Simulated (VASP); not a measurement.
# Rh (Pm-3n) in VASP: further runs

Runs on Rh. Level: BLYP. Tasks: single point.

Program: VASP 6.6.1. These are calculated values, not measurements. Logs are shortened: lines on timing, memory, paths and dates and some standing lists are left out, and cuts for length are marked.

## 1. The cell of the first run

Symmetry: Pm-3n, No. 223, cubic system. The conventional cell has a = 4.976 Å, b = 4.976 Å, c = 4.976 Å, α = 90.00°, β = 90.00°, γ = 90.00°. Rh (site symmetry m-3) has 12 Rh at 2.78 Å within 3.7 Å. Rh (site symmetry -4m2) has 14 Rh at 2.49 to 3.05 Å within 3.3 Å.

## 2. Single point, BLYP

Contents of INCAR:

```
PREC = Accurate
ENCUT = 520
EDIFF = 1E-7
ISMEAR = -1
SIGMA = 0.1
LREAL = F
LASPH = T
NELM = 100
ALGO = Normal
ISIF = 2
LWAVE = F
LCHARG = T
GGA = B5
ALDAX = 1.0
AGGAX = 1.0
AGGAC = 1.0
ALDAC = 0.0
LELF = T
LVHAR = T
NBANDS = 70
```

Contents of KPOINTS:

```
Automatic mesh
0
Gamma
  6 6 6
```

Contents of POSCAR:

```
Rh
1.0
    4.9756134120      0.0000000000      0.0000000000
    0.0000000000      4.9756134120      0.0000000000
    0.0000000000      0.0000000000      4.9756134120
Rh
8
Direct
    0.0000000000      1.0000000000      0.0000000000
    0.5000000000      0.5000000000      0.5000000000
    0.2500000000      0.0000000000      0.5000000000
    0.7500000000      0.0000000000      0.5000000000
    0.5000000000      0.2500000000      0.0000000000
    0.5000000000      0.7500000000      1.0000000000
    1.0000000000      0.5000000000      0.2500000000
    1.0000000000      0.5000000000      0.7500000000
```

Potentials or basis: VASP PAW PBE potentials, release 64 (Rh_pv).

The run is started by

```bash
$ cat potpaw_PBE.64/Rh_pv/POTCAR > POTCAR
$ mpirun -np 1 vasp_std > vasp.out
```

OUTCAR:

```text
PREC = Accurate
   ENCUT = 520
   EDIFF = 1E-7
   ISMEAR = -1
   LREAL = F
   LASPH = T
   NELM = 100
   ISIF = 2
   GGA = B5

 ion  position               nearest neighbor table
   1  0.000  0.000  0.000-   3 2.78   4 2.78   5 2.78   6 2.78   7 2.78   8 2.78   3 2.78   4 2.78
                             7 2.78   8 2.78   5 2.78   6 2.78
   2  0.500  0.500  0.500-   3 2.78   4 2.78   5 2.78   6 2.78   7 2.78   8 2.78   5 2.78   6 2.78
                             3 2.78   4 2.78   7 2.78   8 2.78
   3  0.250  0.000  0.500-   4 2.49   4 2.49   1 2.78   1 2.78   2 2.78   2 2.78   8 3.05   5 3.05
                             5 3.05   6 3.05   6 3.05   7 3.05   8 3.05   7 3.05
   4  0.750  0.000  0.500-   3 2.49   3 2.49   1 2.78   1 2.78   2 2.78   2 2.78   8 3.05   5 3.05
                             5 3.05   6 3.05   6 3.05   7 3.05   8 3.05   7 3.05
   5  0.500  0.250  0.000-   6 2.49   6 2.49   1 2.78   2 2.78   2 2.78   1 2.78   8 3.05   4 3.05
                             3 3.05   4 3.05   3 3.05   7 3.05   7 3.05   8 3.05
   6  0.500  0.750  0.000-   5 2.49   5 2.49   1 2.78   2 2.78   2 2.78   1 2.78   8 3.05   4 3.05
                             3 3.05   4 3.05   3 3.05   7 3.05   7 3.05   8 3.05
   7  0.000  0.500  0.250-   8 2.49   8 2.49   1 2.78   2 2.78   1 2.78   2 2.78   3 3.05   4 3.05
                             5 3.05   3 3.05   4 3.05   6 3.05   5 3.05   6 3.05
   8  0.000  0.500  0.750-   7 2.49   7 2.49   1 2.78   2 2.78   1 2.78   2 2.78   3 3.05   4 3.05
                             5 3.05   3 3.05   4 3.05   6 3.05   5 3.05   6 3.05

  LATTYP: Found a simple cubic cell.
 ALAT       =     4.9756134120

  Lattice vectors:

 A1 = (   4.9756134120,   0.0000000000,   0.0000000000)
 A2 = (   0.0000000000,   4.9756134120,   0.0000000000)
 A3 = (   0.0000000000,   0.0000000000,   4.9756134120)

Analysis of symmetry for initial positions (statically):
=====================================================================
 Subroutine PRICEL returns:
 Original cell was already a primitive cell.

 Routine SETGRP: Setting up the symmetry group for a
 simple cubic supercell.

 Subroutine GETGRP returns: Found 48 space group operations
 (whereof 24 operations were pure point group operations)
 out of a pool of 48 trial point group operations.

The static configuration has the point symmetry T_h .
 The point group associated with its full space group is O_h .

Analysis of symmetry for dynamics (positions and initial velocities):
=====================================================================
 Subroutine PRICEL returns:
 Original cell was already a primitive cell.

 Routine SETGRP: Setting up the symmetry group for a
 simple cubic supercell.

 Subroutine GETGRP returns: Found 48 space group operations
 (whereof 24 operations were pure point group operations)
[... 120 lines left out ...]
   PSTRESS=    0.0 pullay stress
   NELECT =     120.0000    total number of electrons
   NUPDOWN=      -1.0000    fix difference up-down
   EMIN   =  10.00;   EMAX   =-10.00  energy-range for DOS
   EFERMI =   0.00;   METHOD = LEGACY
   ISMEAR =    -1;   SIGMA  =   0.10  broadening in eV -4-tet -1-fermi 0-gaus
   EFERMI_NEDOS =   21; number of points for ismear=-14 and -15
   IALGO  =     38    algorithm
   IMIX   =      4    mixing-type and parameters
     AMIX     =   0.40;   BMIX     =  1.00
     AMIX_MAG =   1.60;   BMIX_MAG =  1.00
  volume/ion in A,a.u.               =      15.40       103.91
  Fermi-wavevector in a.u.,A,eV,Ry     =   1.622888  3.066814 35.834566  2.633766
  Thomas-Fermi vector in A             =   2.716428
   LORBIT       =      0    0 simple, 1 ext, 2 COOP (PROOUT), +10 PAW based schemes
   GGA     = B5    functional components
   LHFCALC =     F    Hartree Fock is set to
   AEXX    =    0.0000 exact exchange contribution
   IVDW    =     0    specifies the selected vdW correction
   LEPSILON=     F    determine dielectric tensor
   LRPA    =     F    only Hartree local field effects (RPA)
 non-spin polarized calculation
  energy-cutoff  :      520.00
  volume of cell :      123.18
 maximum number of plane-waves:      3362
 NGX is ok and might be reduce to    40

 number of electron     119.9999951 magnetization

 Free energy of the ion-electron system (eV)
  ---------------------------------------------------
  ext. energy  EPLUGINS =         0.00000000
  ---------------------------------------------------
  free energy    TOTEN  =       -47.49471859 eV

  energy without entropy =      -46.91812471  energy(sigma->0) =      -47.20642165

 E-fermi :  10.4711     XC(G=0): -12.6639

 val. band max:       10.4686316313   @ k =   0.5000   0.3333   0.1667
 cond. band min:      10.4814232792   @ k =   0.5000   0.5000   0.0000
 fundamental gap:      0.0127916479
 Fermi energy:        10.4711118337

 k-point     1 :       0.0000    0.0000    0.0000
  band No.  band energies     occupation
      1     -36.3357      2.00000
      2     -36.3357      2.00000
      3     -36.2818      2.00000
      4     -35.8853      2.00000
      5     -35.8853      2.00000
      6     -35.8853      2.00000
[... 1449 lines left out ...]
     69      12.0137      0.00000
     70      12.0137      0.00000

------------------------ aborting loop because EDIFF is reached ----------------------------------------

  FORCE on cell =-STRESS in cart. coord.  units (eV):
  Direction    XX          YY          ZZ          XY          YZ          ZX
  --------------------------------------------------------------------------------------
  -------------------------------------------------------------------------------------
  Total        0.3552172      0.3552172      0.3552172     -0.0000000      0.0000000     -0.0000000
  in kB        4.6202412      4.6202412      4.6202412     -0.0000000      0.0000000     -0.0000000
  external PRESSURE =       4.6202412 kB  Pullay stress =       0.0000000 kB

 VOLUME and BASIS-vectors are now :
 -----------------------------------------------------------------------------
  energy-cutoff  :      520.00
  volume of cell :      123.18
      direct lattice vectors                 reciprocal lattice vectors
     4.975613412  0.000000000  0.000000000     0.200980244  0.000000000  0.000000000
     0.000000000  4.975613412  0.000000000     0.000000000  0.200980244  0.000000000
     0.000000000  0.000000000  4.975613412     0.000000000  0.000000000  0.200980244

 POSITION                                       TOTAL-FORCE (eV/Angst)
 -----------------------------------------------------------------------------------
      0.00000      0.00000      0.00000         0.000000      0.000000     -0.000000
      2.48781      2.48781      2.48781         0.000000      0.000000     -0.000000
      1.24390      0.00000      2.48781         0.000000     -0.000000      0.000000
      3.73171      0.00000      2.48781        -0.000000     -0.000000      0.000000
      2.48781      1.24390      0.00000         0.000000     -0.000000      0.000000
      2.48781      3.73171      0.00000        -0.000000      0.000000     -0.000000
      0.00000      2.48781      1.24390        -0.000000      0.000000     -0.000000
      0.00000      2.48781      3.73171         0.000000     -0.000000      0.000000
 -----------------------------------------------------------------------------------
    total drift:                               -0.000000     -0.000000      0.000000

  FREE ENERGIE OF THE ION-ELECTRON SYSTEM (eV)
  ---------------------------------------------------
  free  energy   TOTEN  =       -47.4947185892 eV

  energy  without entropy=      -46.9181247123  energy(sigma->0) =      -47.20642165
```

Run time: 5 min. Hardware: 1 thread of Intel Xeon Platinum 8375C at 2.90GHz (Ice Lake), shared host; peak memory 0.31 GiB.

Results:

| Quantity | Value |
| --- | --- |
| Free energy | -47.4947 eV |
| Pressure | 0.5 GPa |
| Band gap on the k mesh | zero (bands 60 and 61 overlap by 0.39 eV) |

Caveat: the PAW data sets were made with another functional, which shifts forces and pressure a little.

## 3. Single point, BLYP

Contents of INCAR:

```
SYSTEM = Rh
PREC     = Accurate       ! precision mode
ENCUT    = 520            ! plane-wave cutoff, eV
EDIFF    = 1E-6           ! SCF threshold, eV
ISMEAR   = -1             ! smearing method
SIGMA    = 0.1            ! smearing width, eV
LREAL    = .FALSE.        ! projectors in reciprocal space
LASPH    = .TRUE.         ! aspherical terms in the spheres
NELM     = 60             ! most SCF steps
ALGO     = Normal         ! electronic algorithm
ISIF     = 2              ! what is computed and relaxed
LWAVE    = .FALSE.        ! write WAVECAR
LCHARG   = .FALSE.        ! write CHGCAR
GGA      = B5             ! functional
ALDAX    = 1.0          
AGGAX    = 1.0          
AGGAC    = 1.0          
ALDAC    = 0.0          
NBANDS   = 70             ! bands
```

Contents of KPOINTS:

```
regular mesh
0
G
  7 7 7
  0 0 0
```

POSCAR is that of step 2.

Potentials or basis: VASP PAW PBE potentials, release 64 (Rh_pv).

The run is started by

```bash
$ cat potpaw_PBE.64/Rh_pv/POTCAR > POTCAR
$ mpirun -np 1 vasp_std > vasp.out
```

It took 3.9 min on 1 thread of Intel Xeon Platinum 8375C at 2.90GHz (Ice Lake), shared host; peak memory 0.3 GiB.

It converged, with:

| Item | Value |
| --- | --- |
| Free energy | -47.4831 eV |
| Pressure | 0.5 GPa |
| Band gap on the k mesh | zero (bands 60 and 61 overlap by 0.34 eV) |

Levels at points of the mesh, in eV from the Fermi level:
```tsv
k point	band 57	band 58	band 59	band 60	band 61	band 62	band 63	band 64
(0.00, 0.00, 0.00)	-0.67	-0.29	-0.29	0.20	0.20	0.20	0.53	0.53
```

Caveat: the PAW data sets were made with another functional, which shifts forces and pressure a little.

The gap in the log of VASP goes by the Fermi energy; the results here count the filled bands.